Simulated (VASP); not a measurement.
# AlN (P6_3mc) in VASP: further runs, part 2 of 2

VASP 6.6.1.

## Step 3: Relaxation of shape and atoms at fixed volume, PBE (10.00 Å³/atom)

This run uses another cell than the first one, of 10.00 Å³/atom.

Input file INCAR:

```
ALGO = Normal ; EDIFF = 1E-7
EDIFFG = -0.01 ; ENCUT = 600
GGA = PE ; GGA_COMPAT = False
IBRION = 2 ; ISIF = 4
ISMEAR = 0 ; LASPH = True
LCHARG = False ; LREAL = False
LWAVE = False ; NELM = 120
NELMIN = 4 ; NSW = 50
PREC = Accurate ; SIGMA = 0.02
```

Input file KPOINTS:

```
k-points
0
Gamma
  9 9 6
```

Input file POSCAR:

```
AlN
1.0
    3.0670914379      0.0000000000      0.0000000000
   -1.5335457189      2.6561791009      0.0000000000
    0.0000000000      0.0000000000      4.9102931899
Al N
2 2
Direct
    0.3333333333      0.6666666667     -0.0009077627
    0.6666666667      0.3333333333      0.4990922373
    0.3333333333      0.6666666667      0.3809077627
    0.6666666667      0.3333333333      0.8809077627
```

Potentials or basis: VASP PAW PBE potentials, release 64 (Al, N).

On the command line:

```
$ cat potpaw_PBE.64/Al/POTCAR potpaw_PBE.64/N/POTCAR > POTCAR
$ mpirun -np 1 vasp_std > vasp.out
```

OUTCAR:

```text
EDIFF = 1E-7
   EDIFFG = -0.01
   ENCUT = 600
   GGA = PE
   IBRION = 2
   ISIF = 4
   ISMEAR = 0
   LASPH = True
   LREAL = False
   NELM = 120
   NELMIN = 4
   NSW = 50
   PREC = Accurate

 ion  position               nearest neighbor table
   1  0.333  0.667  0.999-   4 1.86   4 1.86   4 1.86   3 1.87   2 3.03   2 3.03   2 3.03   2 3.03
                             2 3.03   2 3.03
   2  0.667  0.333  0.499-   3 1.86   3 1.86   3 1.86   4 1.87   1 3.03   1 3.03   1 3.03   1 3.03
                             1 3.03   1 3.03
   3  0.333  0.667  0.381-   2 1.86   2 1.86   2 1.86   1 1.87
   4  0.667  0.333  0.881-   1 1.86   1 1.86   1 1.86   2 1.87

  LATTYP: Found a hexagonal cell.
 ALAT       =     3.0670914379
 C/A-ratio  =     1.6009608091

  Lattice vectors:

 A1 = (   3.0670914379,   0.0000000000,   0.0000000000)
 A2 = (  -1.5335457189,   2.6561791009,   0.0000000000)
 A3 = (   0.0000000000,   0.0000000000,   4.9102931899)

Analysis of symmetry for initial positions (statically):
=====================================================================
 Subroutine PRICEL returns:
 Original cell was already a primitive cell.

 Routine SETGRP: Setting up the symmetry group for a
 hexagonal supercell.

 Subroutine GETGRP returns: Found 12 space group operations
 (whereof  6 operations were pure point group operations)
 out of a pool of 24 trial point group operations.

The static configuration has the point symmetry C_3v.
 The point group associated with its full space group is C_6v.

Analysis of symmetry for dynamics (positions and initial velocities):
=====================================================================
 Subroutine PRICEL returns:
 Original cell was already a primitive cell.

 Routine SETGRP: Setting up the symmetry group for a
 hexagonal supercell.

 Subroutine GETGRP returns: Found 12 space group operations
 (whereof  6 operations were pure point group operations)
 out of a pool of 24 trial point group operations.

The dynamic configuration has the point symmetry C_3v.
 The point group associated with its full space group is C_6v.

 Subroutine INISYM returns: Found 12 space group operations
 (whereof  6 operations are pure point group operations),
 and found     1 'primitive' translations

----------------------------------------------------------------------------------------

                                     Primitive cell

  volume of cell :      40.0029

  direct lattice vectors                    reciprocal lattice vectors
     3.067091438  0.000000000  0.000000000     0.326041796  0.188240319  0.000000000
    -1.533545719  2.656179101  0.000000000     0.000000000  0.376480637  0.000000000
     0.000000000  0.000000000  4.910293190     0.000000000  0.000000000  0.203653827

  length of vectors
     3.067091438  3.067091438  4.910293190     0.376480637  0.376480637  0.203653827

  position of ions in fractional coordinates (direct lattice)
     0.333333333  0.666666667  0.999092237
     0.666666667  0.333333333  0.499092237
     0.333333333  0.666666667  0.380907763
     0.666666667  0.333333333  0.880907763

  ion indices of the primitive-cell ions
   primitive index   ion index
                 1           1
                 2           2
                 3           3
                 4           4

----------------------------------------------------------------------------------------

 KPOINTS: k-points

[... 64 lines left out ...]
   LASPH  =      T    aspherical Exc in radial PAW
   ENCUT  =  600.0 eV  44.10 Ry    6.64 a.u.   6.13  6.13  9.81*2*pi/ulx,y,z
   NELM   =    120;   NELMIN=  4; NELMDL= -5     # of ELM steps
   EDIFF  = 0.1E-06   stopping-criterion for ELM
   LREAL  =      F    real-space projection
   EDIFFG = -.1E-01   stopping-criterion for IOM
   NSW    =     50    number of steps for IOM
   IBRION =      2    ionic relax: 0-MD 1-quasi-New 2-CG
   NFREE  =      1    steps in history (QN), initial steepest desc. (CG)
   ISIF   =      4    stress and relaxation
   ISYM   =      2    0-nonsym 1-usesym 2-fastsym
   POTIM  = 0.5000    time-step for ionic-motion
   TEBEG  =    0.0;   TEEND  =   0.0 temperature during run
   PSTRESS=    0.0 pullay stress
   NELECT =      16.0000    total number of electrons
   NUPDOWN=      -1.0000    fix difference up-down
   EMIN   =  10.00;   EMAX   =-10.00  energy-range for DOS
   EFERMI =   0.00;   METHOD = LEGACY
   ISMEAR =     0;   SIGMA  =   0.02  broadening in eV -4-tet -1-fermi 0-gaus
   EFERMI_NEDOS =   21; number of points for ismear=-14 and -15
   IALGO  =     38    algorithm
   IMIX   =      4    mixing-type and parameters
     AMIX     =   0.40;   BMIX     =  1.00
     AMIX_MAG =   1.60;   BMIX_MAG =  1.00
  volume/ion in A,a.u.               =      10.00        67.49
  Fermi-wavevector in a.u.,A,eV,Ry     =   1.206195  2.279379 19.795215  1.454907
  Thomas-Fermi vector in A             =   2.341870
   LORBIT       =      0    0 simple, 1 ext, 2 COOP (PROOUT), +10 PAW based schemes
   GGA     = PE    functional components
   LHFCALC =     F    Hartree Fock is set to
   AEXX    =    0.0000 exact exchange contribution
   IVDW    =     0    specifies the selected vdW correction
   LEPSILON=     F    determine dielectric tensor
   LRPA    =     F    only Hartree local field effects (RPA)
 conjugate gradient relaxation of ions
 non-spin polarized calculation
 Gauss-broadening in eV      SIGMA  =   0.02
  energy-cutoff  :      600.00
  volume of cell :       40.00
 maximum number of plane-waves:      1362
 NGX is ok and might be reduce to    28

--------------------------------------- Ionic step        1  -------------------------------------------

 number of electron      16.0000000 magnetization

 Free energy of the ion-electron system (eV)
  ---------------------------------------------------
  ext. energy  EPLUGINS =         0.00000000
  ---------------------------------------------------
  free energy    TOTEN  =       -29.68216001 eV

  energy without entropy =      -29.68216001  energy(sigma->0) =      -29.68216001

------------------------ aborting loop because EDIFF is reached ----------------------------------------

  FORCE on cell =-STRESS in cart. coord.  units (eV):
  Direction    XX          YY          ZZ          XY          YZ          ZX
  --------------------------------------------------------------------------------------
  -------------------------------------------------------------------------------------
  Total        3.3551819      3.3551819      3.2295635      0.0000000      0.0000000     -0.0000000
  in kB      134.3801574    134.3801573    129.3489507      0.0000000      0.0000000     -0.0000000
  external PRESSURE =     132.7030885 kB  Pullay stress =       0.0000000 kB
[... 63 lines left out ...]
--------------------------------------- Ionic step        3  -------------------------------------------

 number of electron      16.0000001 magnetization

 Free energy of the ion-electron system (eV)
  ---------------------------------------------------
  ext. energy  EPLUGINS =         0.00000000
  ---------------------------------------------------
  free energy    TOTEN  =       -29.68239652 eV

  energy without entropy =      -29.68239652  energy(sigma->0) =      -29.68239652

 E-fermi :   6.7473     XC(G=0): -11.1000

 val. band max:        6.6065866127   @ k =   0.0000   0.0000   0.0000
 cond. band min:      11.1746521821   @ k =   0.0000   0.0000   0.0000
 fundamental gap:      4.5680655694
 Fermi energy:         6.7473087432

 k-point     1 :       0.0000    0.0000    0.0000
  band No.  band energies     occupation
      1      -8.8767      2.00000
      2      -6.5792      2.00000
      3       0.3999      2.00000
      4       5.6711      2.00000
      5       5.6711      2.00000
      6       6.3407      2.00000
      7       6.3407      2.00000
      8       6.6066      2.00000
      9      11.1747      0.00000
     10      13.5905      0.00000
     11      17.5760      0.00000
     12      18.0100      0.00000
[... 331 lines left out ...]
 k-point    24 :       0.3333    0.3333    0.1667
  band No.  band energies     occupation
      1      -6.2122      2.00000
      2      -6.2122      2.00000
      3       1.6773      2.00000
      4       2.3143      2.00000
      5       2.3143      2.00000
      6       3.7803      2.00000
      7       4.6694      2.00000
      8       4.6694      2.00000
      9      12.0966      0.00000
     10      15.0626      0.00000
     11      15.9745      0.00000
     12      15.9745      0.00000

 [... further k-points ...]

------------------------ aborting loop because EDIFF is reached ----------------------------------------

  FORCE on cell =-STRESS in cart. coord.  units (eV):
  Direction    XX          YY          ZZ          XY          YZ          ZX
  --------------------------------------------------------------------------------------
  -------------------------------------------------------------------------------------
  Total        3.2924458      3.2924458      3.3097949      0.0000000      0.0000000      0.0000000
  in kB      131.8674819    131.8674819    132.5623402      0.0000000      0.0000000      0.0000000
  external PRESSURE =     132.0991013 kB  Pullay stress =       0.0000000 kB
[... 19 lines left out ...]
  FREE ENERGIE OF THE ION-ELECTRON SYSTEM (eV)
  ---------------------------------------------------
  free  energy   TOTEN  =       -29.6823965246 eV

  energy  without entropy=      -29.6823965246  energy(sigma->0) =      -29.68239652

 reached required accuracy - stopping structural energy minimisation
```

Wall time 80 s (1 thread of Intel Xeon 8481C, shared host); peak memory 0.18 GiB.

What came out:

- Free energy: -29.6824 eV
- Energy gained by relaxing: 0.1 meV/atom
- Ionic steps: 3
- Pressure after relaxing: 13.2 GPa
- Band gap on the k mesh: 4.57 eV

Forces in eV/Å, atoms in the order of the input:
```
Al   0.000  0.000 -0.002
Al   0.000  0.000 -0.002
N    0.000  0.000  0.002
N    0.000  0.000  0.002
```

Step by step:
| step | energy change (eV) | largest force (eV/Å) | pressure (GPa) | volume (Å³) |
| --- | --- | --- | --- | --- |
| 1 | 0.0000 | 0.0239 | 13.27 | 40.00 |
| 2 | -0.0002 | 0.0134 | 13.24 | 40.00 |
| 3 | -0.0002 | 0.0024 | 13.21 | 40.00 |

Final structure:
```yaml
crystal:
  lattice:
    - [3.07029, 0.00000, 0.00000]
    - [-1.53515, 2.65895, 0.00000]
    - [0.00000, 0.00000, 4.90006]
  atoms:
    - { symbol: Al, position: [0.33333, 0.66667, 0.99861] }
    - { symbol: Al, position: [0.66667, 0.33333, 0.49861] }
    - { symbol: N, position: [0.33333, 0.66667, 0.38139] }
    - { symbol: N, position: [0.66667, 0.33333, 0.88139] }
```

Levels at points of the mesh, in eV from the valence-band top:
| k point | band 4 | band 5 | band 6 | band 7 | band 8 | band 9 | band 10 | band 11 | band 12 |
| --- | --- | --- | --- | --- | --- | --- | --- | --- | --- |
| (0.00, 0.00, 0.00) | -0.94 | -0.94 | -0.27 | -0.27 | 0.00 | 4.57 | 6.98 | 10.97 | 11.40 |
| (0.00, 0.00, 0.50) | -3.41 | -0.61 | -0.61 | -0.61 | -0.61 | 6.81 | 6.81 | 10.67 | 10.67 |
